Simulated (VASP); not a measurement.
Input of a VASP 6.6.1 run:

Contents of INCAR:

```
SYSTEM = Cl2O3
PREC = Accurate
ENCUT = 520
EDIFF = 1E-7
ISMEAR = -1
SIGMA = 0.06122561905347299
LREAL = .FALSE.
LASPH = .TRUE.
NELM = 80
ALGO = Normal
ISIF = 2
LWAVE = .FALSE.
LCHARG = .FALSE.
GGA = PE
NBANDS = 43
```

The input KPOINTS:

```
Automatic mesh
0
G
  11 11 11
  0 0 0
```

The input POSCAR:

```
Cl2O3
1.0
    5.2006770922      0.0000000000      0.0000000000
    0.0000000000      5.2006770922      0.0000000000
    0.0000000000      0.0000000000      5.2006770922
Cl O
4 6
Direct
    0.2500000000      0.2500000000      0.2500000000
    0.7500000000      0.7500000000      0.2500000000
    0.7500000000      0.2500000000      0.7500000000
    0.2500000000      0.7500000000      0.7500000000
    0.5000000000      0.0000000000      0.0000000000
    0.0000000000      0.5000000000      0.0000000000
    0.0000000000      0.0000000000      0.5000000000
    0.5000000000      0.5000000000      0.0000000000
    0.5000000000      0.0000000000      0.5000000000
    0.0000000000      0.5000000000      0.5000000000
```

Potentials or basis: VASP PAW PBE potentials, release 64 (Cl, O).

Run with:

```bash
$ cat potpaw_PBE.64/Cl/POTCAR potpaw_PBE.64/O/POTCAR > POTCAR
$ mpirun -np 1 vasp_std > vasp.out
```

What does it give for the band gap on the k mesh?

Zero (bands 32 and 33 overlap by 0.93 eV).

What does it give for the pressure?

-3.1 GPa.

Caveat: the cell stands under tension.

Run time: the PBE single point behind this (10 atoms in its input) needed 5.9 min on one MPI rank of Intel Xeon 8481C. The host was shared, so the time is rough.
